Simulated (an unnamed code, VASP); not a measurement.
Two plane-wave programs on Al3Ni2

```
Al Ni
1.0
     4.20330    0.00000    0.00000
    -2.10165    3.64016    0.00000
     0.00000    0.00000    4.98095
Al Ni
3 2
Direct
  0.00000 0.00000 0.00000
  0.33333 0.66667 0.64778
  0.66667 0.33333 0.35222
  0.33333 0.66667 0.14557
  0.66667 0.33333 0.85443
```

Change from the starting cell: strain +0.050 along x and y, +0.025 along z, atoms carried along.

Alike in both runs: task single point; functional PBEsol; k mesh 12 × 12 × 10; occupations gaussian, width 0.15 eV; no spin polarisation.

|  | VASP | unnamed code |
| --- | --- | --- |
| version | VASP 6.6.1 | unnamed code |
| potentials or method | VASP PAW PBE potentials, release 64 (Al, Ni) | scalar-relativistic, plane waves, PAW |
| plane-wave cutoff (eV) | 520 | 420 |
| valence electrons in the cell | 29 | 45 |

The unnamed code gave:

| Item | Value |
| --- | --- |
| gap on the k mesh at the Fermi level (eV) | none |
| pressure (GPa) | -13.3 |
| traceless stress, the component that is largest in VASP (GPa) | 2.00 |
| rms of the force components (eV/Å) | 0.065 |

Which values does VASP return?

gap on the k mesh at the Fermi level (eV): none; pressure (GPa): -13.5; traceless stress, the component that is largest in VASP (GPa): 2.02; rms of the force components (eV/Å): 0.063.

VASP's potentials were made for PBE, not for PBEsol. Atom by atom the forces differ by 0.004 eV/Å (rms over components). A gap of «none» marks a metal or a gap that the smearing closes. With one functional, cell and mesh, what is left measures potentials, basis and numerics. VASP's potentials hold 29 valence electrons a cell and the unnamed code's 45, so a difference there can come from the potentials and not from the codes.

Run times:

- unnamed code: 9.6 s of wall time on 2 threads of an Intel Xeon Platinum 8375C (Ice Lake), started by `dft run input.yaml --threads 2 --pin off --max-ram 5120MiB --backend cpu --events-out ev --progress --plain --runs-dir out`.

Each run was timed once on a shared host, so it is rough. A time includes anything else that the run computed. The unnamed code was a development build. These times show the scale of the cost.
